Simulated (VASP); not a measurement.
# HC4 in VASP: single point with HSE06

Aim: the single point of HC4 with HSE06.

All numbers are computed with VASP 6.6.1; they aren't measurements. Logs are shortened: lines on timing, memory, paths and dates and some standing lists are left out, and cuts for length are marked.

### Step 1. The cell of the first run

The cell holds a slab with vacuum, 10 atoms: a = 2.522 Å, b = 2.522 Å, c = 19.915 Å, α = 90.00°, β = 90.00°, γ = 60.00°.

### Step 2. Single point, HSE06

File POSCAR:

```
HC4
1.0
    2.5222500000      0.0000000000      0.0000000000
    1.2611250000      2.1843320000      0.0000000000
    0.0000000000      0.0000000000     19.9150770000
C H
8 2
Direct
    0.0000000000      0.0000000000      0.3319600000
    0.3333330000      0.3333330000      0.3578120000
    0.3333330000      0.3333330000      0.4353690000
    0.6666670000      0.6666670000      0.4612210000
    0.6666670000      0.6666670000      0.5387790000
    0.0000000000      0.0000000000      0.5646310000
    0.0000000000      0.0000000000      0.6421880000
    0.3333330000      0.3333330000      0.6680400000
    0.3333330000      0.3333330000      0.7238270000
    0.0000000000      0.0000000000      0.2761730000
```

File INCAR.step1:

```
  ALGO = Normal
  EDIFF = 1E-5
  ENCUT = 520
  GGA = PE
  ISIF = 2
  ISMEAR = 0
  LASPH = True
  LCHARG = False
  LREAL = False
  LWAVE = True
  NBANDS = 28
  NELM = 100
  PREC = Accurate
  SIGMA = 0.01
```

File INCAR.step2:

```
  ALGO = Normal
  EDIFF = 1E-7
  ENCUT = 520
  GGA = PE
  HFSCREEN = 0.2079
  ISIF = 2
  ISMEAR = 0
  ISTART = 1
  LASPH = True
  LCHARG = False
  LHFCALC = True
  LREAL = False
  LWAVE = False
  NBANDS = 28
  NELM = 100
  PREC = Accurate
  PRECFOCK = Fast
  SIGMA = 0.01
```

File KPOINTS:

```
k-points
0
Gamma
  6 6 1
```

Potentials or basis: VASP PAW PBE potentials, release 64 (C, H).

Command:

```bash
> cat potpaw_PBE.64/C/POTCAR potpaw_PBE.64/H/POTCAR > POTCAR
> cp INCAR.step1 INCAR
> mpirun -np 1 vasp_std > vasp.out
> cp INCAR.step2 INCAR
> mpirun -np 1 vasp_std > vasp.out
```

OUTCAR:

```text
EDIFF = 1E-7
   ENCUT = 520
   GGA = PE
   HFSCREEN = 0.2079
   ISIF = 2
   ISMEAR = 0
   ISTART = 1
   LASPH = True
   LHFCALC = True
   LREAL = False
   NELM = 100
   PREC = Accurate
   PRECFOCK = Fast

 ion  position               nearest neighbor table
   1  0.000  0.000  0.332-  10 1.11   2 1.54   2 1.54   2 1.54
   2  0.333  0.333  0.358-   1 1.54   3 1.54   1 1.54   1 1.54
   3  0.333  0.333  0.435-   4 1.54   4 1.54   2 1.54   4 1.54
   4  0.667  0.667  0.461-   3 1.54   3 1.54   3 1.54   5 1.54
   5  0.667  0.667  0.539-   6 1.54   6 1.54   6 1.54   4 1.54
   6  0.000  0.000  0.565-   5 1.54   7 1.54   5 1.54   5 1.54
   7  0.000  0.000  0.642-   8 1.54   6 1.54   8 1.54   8 1.54
   8  0.333  0.333  0.668-   9 1.11   7 1.54   7 1.54   7 1.54
   9  0.333  0.333  0.724-   8 1.11
  10  0.000  0.000  0.276-   1 1.11

  LATTYP: Found a hexagonal cell.
 ALAT       =     2.5222495023
 C/A-ratio  =     7.8957601069

  Lattice vectors:

 A1 = (  -1.2611250000,  -2.1843320000,   0.0000000000)
 A2 = (   2.5222500000,   0.0000000000,   0.0000000000)
 A3 = (   0.0000000000,   0.0000000000,  19.9150770000)

Analysis of symmetry for initial positions (statically):
=====================================================================
 Subroutine PRICEL returns:
 Original cell was already a primitive cell.

 Routine SETGRP: Setting up the symmetry group for a
 hexagonal supercell.

 Subroutine GETGRP returns: Found 12 space group operations
 (whereof  6 operations were pure point group operations)
 out of a pool of 24 trial point group operations.

The static configuration has the point symmetry C_3v.
 The point group associated with its full space group is D_3d.

Analysis of symmetry for dynamics (positions and initial velocities):
=====================================================================
 Subroutine PRICEL returns:
 Original cell was already a primitive cell.

 Routine SETGRP: Setting up the symmetry group for a
 hexagonal supercell.

 Subroutine GETGRP returns: Found 12 space group operations
[... 111 lines left out ...]
   TEBEG  =    0.0;   TEEND  =   0.0 temperature during run
   PSTRESS=    0.0 pullay stress
   NELECT =      34.0000    total number of electrons
   NUPDOWN=      -1.0000    fix difference up-down
   EMIN   =  10.00;   EMAX   =-10.00  energy-range for DOS
   EFERMI =   0.00;   METHOD = LEGACY
   ISMEAR =     0;   SIGMA  =   0.01  broadening in eV -4-tet -1-fermi 0-gaus
   EFERMI_NEDOS =   21; number of points for ismear=-14 and -15
   IALGO  =     38    algorithm
   IMIX   =      1    mixing-type and parameters
     AMIX     =   0.40;   BMIX     =  1.00
     AMIX_MAG =   1.60;   BMIX_MAG =  1.00
  volume/ion in A,a.u.               =      10.97        74.04
  Fermi-wavevector in a.u.,A,eV,Ry     =   1.107826  2.093488 16.698136  1.227278
  Thomas-Fermi vector in A             =   2.244345
   LORBIT       =      0    0 simple, 1 ext, 2 COOP (PROOUT), +10 PAW based schemes
   GGA     = PE    functional components
   LHFCALC =     T    Hartree Fock is set to
   PRECFOCK=fast      Normal, Fast or Accurate (Low or Medium for compatibility)
   ENCUT4O =  -1.0   cutoff for four orbital integrals eV
   NKREDX  =     1    reduce k-point grid by
   NKREDY  =     1    reduce k-point grid by
   NKREDZ  =     1    reduce k-point grid by
   AEXX    =    0.2500 exact exchange contribution
   HFSCREEN=    0.2079 screening length (either q_TF or 0.3 A-1)
   HFSCREENC=   0.2079 screening length for correlation (either q_TF or 0.3 A-1)
   ENCUTFOCK=  -1.0 apply spherical cutoff to Coloumb kernel
   IVDW    =     0    specifies the selected vdW correction
   LEPSILON=     F    determine dielectric tensor
   LRPA    =     F    only Hartree local field effects (RPA)
 non-spin polarized calculation
 Gauss-broadening in eV      SIGMA  =   0.01
  energy-cutoff  :      520.00
  volume of cell :      109.72
 maximum number of plane-waves:      3003
  NGX = 12; NGY = 12; NGZ = 96

 number of electron      34.0000001 magnetization

 Free energy of the ion-electron system (eV)
  ---------------------------------------------------
  ext. energy  EPLUGINS =         0.00000000
  ---------------------------------------------------
  free energy    TOTEN  =       -92.63701497 eV

  energy without entropy =      -92.63701497  energy(sigma->0) =      -92.63701497

 E-fermi :   1.5466     XC(G=0):  -5.7767

 val. band max:        1.4623186117   @ k =   0.0000   0.0000   0.0000
 cond. band min:       4.7600645416   @ k =   0.0000   0.0000   0.0000
 fundamental gap:      3.2977459299
 Fermi energy:         1.5466263296

 k-point     1 :       0.0000    0.0000    0.0000
  band No.  band energies     occupation
      1     -21.3827      2.00000
      2     -20.3065      2.00000
      3     -18.6722      2.00000
      4     -16.7265      2.00000
      5     -12.0251      2.00000
      6      -9.4796      2.00000
[... 206 lines left out ...]
     27      15.0458      0.00000
     28      15.4861      0.00000

------------------------ aborting loop because EDIFF is reached ----------------------------------------

  FORCE on cell =-STRESS in cart. coord.  units (eV):
  Direction    XX          YY          ZZ          XY          YZ          ZX
  --------------------------------------------------------------------------------------
  -------------------------------------------------------------------------------------
  Total       -1.9181090     -1.9181080     -3.5770912      0.0000000      0.0000000     -0.0000000
  in kB      -28.0088383    -28.0088236    -52.2338247      0.0000000      0.0000000     -0.0000000
  external PRESSURE =     -36.0838289 kB  Pullay stress =       0.0000000 kB

 VOLUME and BASIS-vectors are now :
 -----------------------------------------------------------------------------
  energy-cutoff  :      520.00
  volume of cell :      109.72
      direct lattice vectors                 reciprocal lattice vectors
     2.522250000  0.000000000  0.000000000     0.396471404 -0.228902932  0.000000000
     1.261125000  2.184332000  0.000000000     0.000000000  0.457805865  0.000000000
     0.000000000  0.000000000 19.915077000     0.000000000  0.000000000  0.050213213

 POSITION                                       TOTAL-FORCE (eV/Angst)
 -----------------------------------------------------------------------------------
      0.00000      0.00000      6.61101         0.000000     -0.000000      0.809695
      1.26112      0.72811      7.12585         0.000000     -0.000000     -0.908459
      1.26112      0.72811      8.67041        -0.000000     -0.000000      0.012556
      2.52225      1.45622      9.18525         0.000000      0.000000     -0.026333
      2.52225      1.45622     10.72983         0.000000     -0.000000      0.026333
      0.00000      0.00000     11.24467         0.000000      0.000000     -0.012556
      0.00000      0.00000     12.78922        -0.000000      0.000000      0.908459
      1.26112      0.72811     13.30407        -0.000000      0.000000     -0.809695
      1.26112      0.72811     14.41507        -0.000000     -0.000000     -0.364267
      0.00000      0.00000      5.50001         0.000000      0.000000      0.364267
 -----------------------------------------------------------------------------------
    total drift:                               -0.000492     -0.000276     -0.000012

  FREE ENERGIE OF THE ION-ELECTRON SYSTEM (eV)
  ---------------------------------------------------
  free  energy   TOTEN  =       -92.6370149673 eV

  energy  without entropy=      -92.6370149673  energy(sigma->0) =      -92.63701497
```

OSZICAR.step1:

```text
N       E                     dE             d eps       ncg     rms          rms(c)
DAV:   1     0.170183585953E+03    0.17018E+03   -0.16149E+04   392   0.107E+03
DAV:   2    -0.673341166132E+02   -0.23752E+03   -0.22224E+03   532   0.247E+02
DAV:   3    -0.836581737746E+02   -0.16324E+02   -0.16148E+02   488   0.642E+01
[... 11 lines left out ...]
DAV:  15    -0.801395747589E+02   -0.28895E-03   -0.21666E-05   408   0.324E-02    0.865E-03
DAV:  16    -0.801399811466E+02   -0.40639E-03   -0.35622E-05   400   0.232E-02    0.455E-03
DAV:  17    -0.801401499018E+02   -0.16876E-03   -0.16314E-05   368   0.118E-02    0.330E-03
DAV:  18    -0.801401808297E+02   -0.30928E-04   -0.19450E-06   388   0.619E-03    0.107E-03
DAV:  19    -0.801401888219E+02   -0.79921E-05   -0.54693E-07   360   0.298E-03
   1 F= -.80140189E+02 E0= -.80140189E+02  d E =-.582578E-16
```

Run time: 27 min. Hardware: 1 thread of Intel Xeon 8481C, shared host; peak memory 0.35 GiB.

What came out:

| Property | Result |
| --- | --- |
| Free energy | -92.6370 eV |
| Largest force | 0.908 eV/Å |
| Band gap on the k mesh | 3.30 eV |

Forces on the atoms (eV/Å):
```
C    0.000  0.000  0.810
C    0.000  0.000 -0.908
C    0.000  0.000  0.013
C    0.000  0.000 -0.026
C    0.000  0.000  0.026
C    0.000  0.000 -0.013
C    0.000  0.000  0.908
C    0.000  0.000 -0.810
H    0.000  0.000 -0.364
H    0.000  0.000  0.364
```

Caveat: the k points lie up to 0.48 Å⁻¹ apart; there is no dipole correction, which matters where the two faces differ; the PAW data sets were made with another functional, which shifts forces and pressure a little.
